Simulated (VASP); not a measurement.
# GaN (F-43m) in VASP: further runs

Runs on GaN. Level: LDA. Tasks: elastic constants.

All numbers are computed with VASP 6.6.1; they aren't measurements. Logs are shortened: lines on timing, memory, paths and dates and some standing lists are left out, and cuts for length are marked.

### 1 The cell of the first run

It takes space group F-43m (No. 216, cubic). The conventional cell has a = 4.361 Å, b = 4.361 Å, c = 4.361 Å, α = 90.00°, β = 90.00°, γ = 90.00°. Within 2.5 Å of Ga (site symmetry -43m) lie 4 N at 1.89 Å. N (site symmetry -43m) has 4 Ga at 1.89 Å within 2.5 Å.

### 2 Elastic constants, LDA

INCAR reads:

```
  ALGO = Normal
  EDIFF = 1E-8
  ENCUT = 600
  IBRION = 6
  ISIF = 3
  ISMEAR = 0
  LASPH = T
  LCHARG = F
  LREAL = F
  LWAVE = F
  NELM = 100
  NFREE = 2
  NSW = 1
  POTIM = 0.015
  PREC = Accurate
  SIGMA = 0.01
```

KPOINTS reads:

```
k-points
0
Gamma
  10 10 10
```

POSCAR reads:

```
GaN
1.0
    0.0000000000      2.1803732750      2.1803732750
    2.1803732750      0.0000000000      2.1803732750
    2.1803732750      2.1803732750      0.0000000000
Ga N
1 1
Direct
    0.0000000000      0.0000000000      0.0000000000
    0.2500000000      0.2500000000      0.2500000000
```

Potentials or basis: VASP PAW LDA potentials, release 64 (Ga_d, N).

Run with:

```sh
$ cat potpaw_LDA.64/Ga_d/POTCAR potpaw_LDA.64/N/POTCAR > POTCAR
$ mpirun -np 1 vasp_std > vasp.out
```

OUTCAR:

```text
EDIFF = 1E-8
   ENCUT = 600
   IBRION = 6
   ISIF = 3
   ISMEAR = 0
   LASPH = T
   LREAL = F
   NELM = 100
   NFREE = 2
   NSW = 1
   POTIM = 0.015
   PREC = Accurate

 ion  position               nearest neighbor table
   1  0.000  0.000  0.000-   2 1.89   2 1.89   2 1.89   2 1.89
   2  0.250  0.250  0.250-   1 1.89   1 1.89   1 1.89   1 1.89

  LATTYP: Found a face centered cubic cell.
 ALAT       =     4.3607465500

  Lattice vectors:

 A1 = (   0.0000000000,   2.1803732750,   2.1803732750)
 A2 = (   2.1803732750,   0.0000000000,   2.1803732750)
 A3 = (   2.1803732750,   2.1803732750,   0.0000000000)

Analysis of symmetry for initial positions (statically):
=====================================================================
 Subroutine PRICEL returns:
 Original cell was already a primitive cell.

 Routine SETGRP: Setting up the symmetry group for a
 face centered cubic supercell.

 Subroutine GETGRP returns: Found 24 space group operations
 (whereof 24 operations were pure point group operations)
 out of a pool of 48 trial point group operations.

The static configuration has the point symmetry T_d .

Analysis of symmetry for dynamics (positions and initial velocities):
=====================================================================
 Subroutine PRICEL returns:
 Original cell was already a primitive cell.

 Routine SETGRP: Setting up the symmetry group for a
 face centered cubic supercell.

 Subroutine GETGRP returns: Found 24 space group operations
 (whereof 24 operations were pure point group operations)
 out of a pool of 48 trial point group operations.

The dynamic configuration has the point symmetry T_d .

 Subroutine INISYM returns: Found 24 space group operations
 (whereof 24 operations are pure point group operations),
 and found     1 'primitive' translations

----------------------------------------------------------------------------------------

                                     Primitive cell

  volume of cell :      20.7311

  direct lattice vectors                    reciprocal lattice vectors
     0.000000000  2.180373275  2.180373275    -0.229318533  0.229318533  0.229318533
     2.180373275  0.000000000  2.180373275     0.229318533 -0.229318533  0.229318533
     2.180373275  2.180373275  0.000000000     0.229318533  0.229318533 -0.229318533

  length of vectors
     3.083513457  3.083513457  3.083513457     0.397191350  0.397191350  0.397191350

  position of ions in fractional coordinates (direct lattice)
     0.000000000  0.000000000  0.000000000
     0.250000000  0.250000000  0.250000000

  ion indices of the primitive-cell ions
   primitive index   ion index
                 1           1
                 2           2

----------------------------------------------------------------------------------------

 KPOINTS: k-points

Automatic generation of k-mesh.
 Grid dimensions read from file:
 generate k-points for:   10   10   10

 Generating k-lattice:

  Cartesian coordinates                     Fractional coordinates (reciprocal lattice)
    -0.022931853  0.022931853  0.022931853     0.100000000  0.000000000  0.000000000
     0.022931853 -0.022931853  0.022931853     0.000000000  0.100000000  0.000000000
     0.022931853  0.022931853 -0.022931853     0.000000000  0.000000000  0.100000000

[... 112 lines left out ...]
  --------------------------------------------------------------------------------------
  -------------------------------------------------------------------------------------
  Total        2.1064121      2.1064121      2.1064121      0.0000000      0.0000000     -0.0000000
  in kB      162.7913712    162.7913712    162.7913712      0.0000000      0.0000000     -0.0000000
  external PRESSURE =     162.7913712 kB  Pullay stress =       0.0000000 kB
[... 89 lines left out ...]
  FREE ENERGIE OF THE ION-ELECTRON SYSTEM (eV)
  ---------------------------------------------------
  free  energy   TOTEN  =       -13.8349119724 eV

  energy  without entropy=      -13.8349119724  energy(sigma->0) =      -13.83491197

[... ionic steps 4 to 14 ...]

--------------------------------------- Ionic step       15  -------------------------------------------

 number of electron      18.0000000 magnetization

------------------------ aborting loop because EDIFF is reached ----------------------------------------
[... 67 lines left out ...]
--------------------------------------- Ionic step       17  -------------------------------------------

 number of electron      17.9999999 magnetization

 Free energy of the ion-electron system (eV)
  ---------------------------------------------------
  ext. energy  EPLUGINS =         0.00000000
  ---------------------------------------------------
  free energy    TOTEN  =       -13.86981360 eV

  energy without entropy =      -13.86981360  energy(sigma->0) =      -13.86981360

 E-fermi :   6.2929     XC(G=0): -12.6560

 val. band max:        6.2123697347   @ k =   0.0000   0.0000   0.0000
 cond. band min:       8.5749056618   @ k =   0.0000   0.0000   0.0000
 fundamental gap:      2.3625359270
 Fermi energy:         6.2928871887

 k-point     1 :       0.0000    0.0000    0.0000
  band No.  band energies     occupation
      1     -10.5276      2.00000
      2      -7.5146      2.00000
      3      -7.5063      2.00000
      4      -7.4991      2.00000
      5      -7.0755      2.00000
      6      -7.0754      2.00000
      7       6.1566      2.00000
      8       6.1860      2.00000
      9       6.2124      2.00000
     10       8.5749      0.00000
     11      16.8938      0.00000
     12      16.9159      0.00000
     13      16.9405      0.00000
[... 354 lines left out ...]
  band No.  band energies     occupation
      1      -9.2453      2.00000
      2      -7.3641      2.00000
      3      -7.2075      2.00000
      4      -7.2052      2.00000
      5      -6.9954      2.00000
      6      -6.1743      2.00000
      7       0.8942      2.00000
      8       3.3785      2.00000
      9       3.7137      2.00000
     10      10.6904      0.00000
     11      13.8804      0.00000
     12      17.3807      0.00000
     13      19.7601      0.00000

 [... further k-points ...]

------------------------ aborting loop because EDIFF is reached ----------------------------------------

  FORCE on cell =-STRESS in cart. coord.  units (eV):
  Direction    XX          YY          ZZ          XY          YZ          ZX
  --------------------------------------------------------------------------------------
  -------------------------------------------------------------------------------------
  Total        2.1057973      2.1122469      2.1122469      0.0000000      0.2033317      0.0000000
  in kB      162.7438578    163.2423015    163.2423015      0.0000000     15.7142289      0.0000000
  external PRESSURE =     163.0761536 kB  Pullay stress =       0.0000000 kB
[... 17 lines left out ...]
  FREE ENERGIE OF THE ION-ELECTRON SYSTEM (eV)
  ---------------------------------------------------
  free  energy   TOTEN  =       -13.8698136010 eV

  energy  without entropy=      -13.8698136010  energy(sigma->0) =      -13.86981360

 INTERNAL STRAIN TENSORS FROM STRAINED CELLS
 ============================================

 INTERNAL STRAIN TENSOR FOR ION    1 for displacements in x,y,z  (eV/Angst):
          X           Y           Z          XY          YZ          ZX
  --------------------------------------------------------------------------------
  x     0.00000     0.00000     0.00000     0.00000    13.56050     0.00000
  y     0.00000     0.00000     0.00000     0.00000     0.00000    13.56155
  z    -0.00000     0.00000    -0.00000    13.55808     0.00000     0.00000

 INTERNAL STRAIN TENSORS FROM DISPLACED ATOMS
 ============================================

 INTERNAL STRAIN TENSOR FOR ION    1 for displacements in x,y,z  (eV/Angst):
          X           Y           Z          XY          YZ          ZX
  --------------------------------------------------------------------------------
  x     0.00000     0.00000     0.00000     0.00000    13.54973     0.00000
  y    -0.00000    -0.00000    -0.00000     0.00000     0.00000    13.54973
  z     0.00000     0.00000     0.00000    13.54973     0.00000     0.00000

 INTERNAL STRAIN TENSOR FOR ION    2 for displacements in x,y,z  (eV/Angst):
          X           Y           Z          XY          YZ          ZX
  --------------------------------------------------------------------------------
  x     0.00000     0.00000     0.00000     0.00000   -13.55487     0.00000
  y     0.00000     0.00000     0.00000     0.00000     0.00000   -13.55487
  z     0.00000     0.00000     0.00000   -13.55487     0.00000     0.00000

 Eigenvectors and eigenvalues of the dynamical matrix
 ----------------------------------------------------

   1 f  =   18.364975 THz   115.390538 2PiTHz  612.589610 cm-1    75.951398 meV
             X         Y         Z           dx          dy          dz
      0.000000  0.000000  0.000000     0.000000   -0.408907    0.000000
      1.090187  1.090187  1.090187     0.000000    0.912576    0.000000
[... 21 lines left out ...]
   6 f/i=    0.000578 THz     0.003633 2PiTHz    0.019286 cm-1     0.002391 meV
             X         Y         Z           dx          dy          dz
      0.000000  0.000000  0.000000     0.912551   -0.006554    0.001781
      1.090187  1.090187  1.090187     0.408895   -0.002937    0.000798

--------------------------------------------------------------------------------------------------------

 ELASTIC MODULI CONTR FROM IONIC RELAXATION (kBar)
 Direction    XX          YY          ZZ          XY          YZ          ZX
 --------------------------------------------------------------------------------
 XX          -0.0000     -0.0000     -0.0000     -0.0000     -0.0000      0.0000
 YY          -0.0000     -0.0000     -0.0000     -0.0000     -0.0000      0.0000
 ZZ          -0.0000     -0.0000     -0.0000     -0.0000     -0.0000      0.0000
 XY          -0.0000     -0.0000     -0.0000   -882.2146      0.0000      0.0000
 YZ          -0.0000     -0.0000     -0.0000      0.0000   -882.2146      0.0000
 ZX           0.0000      0.0000      0.0000      0.0000      0.0000   -882.2146
 --------------------------------------------------------------------------------

 TOTAL ELASTIC MODULI (kBar)
 Direction    XX          YY          ZZ          XY          YZ          ZX
 --------------------------------------------------------------------------------
 XX        3311.8130   2125.4884   2125.4884     -0.0000     -0.0000      0.0000
 YY        2125.4884   3311.8130   2125.4884     -0.0000     -0.0000      0.0000
 ZZ        2125.4884   2125.4884   3311.8130     -0.0000      0.0000     -0.0000
 XY          -0.0000     -0.0000     -0.0000   1674.5756      0.0000     -0.0000
 YZ          -0.0000     -0.0000      0.0000      0.0000   1674.5756      0.0000
 ZX           0.0000      0.0000     -0.0000     -0.0000      0.0000   1674.5756
 --------------------------------------------------------------------------------
```

Wall time 12 min (1 thread of AMD EPYC 7R13, shared host); peak memory 0.3 GiB.

Results:

* Elastic constants C11, C12, C44: 347, 229, 167 GPa
* Voigt bulk modulus: 268 GPa
* Highest phonon frequency at Γ, LO-TO splitting left out: 613 cm⁻¹

Phonon frequencies in cm⁻¹ (negative: imaginary):
```csv
q point,frequencies
"(0.000, 0.000, 0.000)",0 0 0 613 613 613
```

Elastic tensor in Voigt notation (GPa, in the Cartesian axes of the cell as first typed):
```
347 229 229   0   0   0
229 347 229   0   0   0
229 229 347   0   0   0
  0   0   0 167   0   0
  0   0   0   0 167   0
  0   0   0   0   0 167
```

Clamped-ion elastic tensor (GPa):
```
347 229 229   0   0   0
229 347 229   0   0   0
229 229 347   0   0   0
  0   0   0 256   0   0
  0   0   0   0 256   0
  0   0   0   0   0 256
```

On the elastic constants: the cell is under a pressure of 16.3 GPa, the mean of the first three numbers on OUTCAR's first "in kB" line. By the convention of its IBRION = 6 tables, VASP leaves the pressure out of the nine constants of the upper-left block (C11, C12, …, C33). The slopes of stress against strain, which give the moduli and decide stability, include it. So 16.3 GPa was added to those nine, and the others, such as C44, are unchanged. That makes C11 347 GPa in place of 331, and the Voigt bulk modulus 268 GPa in place of 252. The table in the OUTCAR excerpt is as VASP printed it.

Caveat: the cell is under stress, which shifts elastic constants.

### 3 Elastic constants, LDA

This run uses another cell than the first one, of 10.57 Å³/atom.

INCAR reads:

```
ALGO = Normal
EDIFF = 1E-8
ENCUT = 600
GGA = CA
IBRION = 6
ISIF = 3
ISMEAR = 0
LASPH = T
LCHARG = T
LREAL = F
LWAVE = F
NELM = 80
NFREE = 2
NSW = 1
POTIM = 0.015
PREC = Accurate
SIGMA = 0.01
```

KPOINTS is that of step 2.

POSCAR reads:

```
GaN
1.0
    0.0000000000      2.1946662504      2.1946662504
    2.1946662504      0.0000000000      2.1946662504
    2.1946662504      2.1946662504      0.0000000000
Ga N
1 1
Direct
    0.0000000000      0.0000000000      0.0000000000
    0.2500000000      0.2500000000      0.2500000000
```

Potentials or basis: VASP PAW LDA potentials, release 64 (Ga_d, N).

Run with:

```sh
$ cat potpaw_LDA.64/Ga_d/POTCAR potpaw_LDA.64/N/POTCAR > POTCAR
$ mpirun -np 1 vasp_std > vasp.out
```

It took 11 min on 1 thread of AMD EPYC 7R13, shared host; peak memory 0.31 GiB.

Results (log left out):

* Elastic constants C11, C12, C44: 329, 207, 166 GPa
* Voigt bulk modulus: 248 GPa
* Highest phonon frequency at Γ, LO-TO splitting left out: 595 cm⁻¹

Phonon frequencies in cm⁻¹ (negative: imaginary):
```csv
q point,frequencies
"(0.000, 0.000, 0.000)",0 0 0 595 595 595
```

Elastic tensor in Voigt notation (GPa, in the Cartesian axes of the cell as first typed):
```
329 207 207   0   0   0
207 329 207   0   0   0
207 207 329   0   0   0
  0   0   0 166   0   0
  0   0   0   0 166   0
  0   0   0   0   0 166
```

Clamped-ion elastic tensor (GPa):
```
329 207 207   0   0   0
207 329 207   0   0   0
207 207 329   0   0   0
  0   0   0 241   0   0
  0   0   0   0 241   0
  0   0   0   0   0 241
```

On the elastic constants: here the cell is under a pressure of 11.2 GPa, so 11.2 GPa was added to the nine constants of the upper-left block (C11, C12, …, C33). That makes C11 329 GPa in place of 318, and the Voigt bulk modulus 248 GPa in place of 236.

Caveat: the cell is under stress, which shifts elastic constants.

(Part 1 of 2 ends here.)
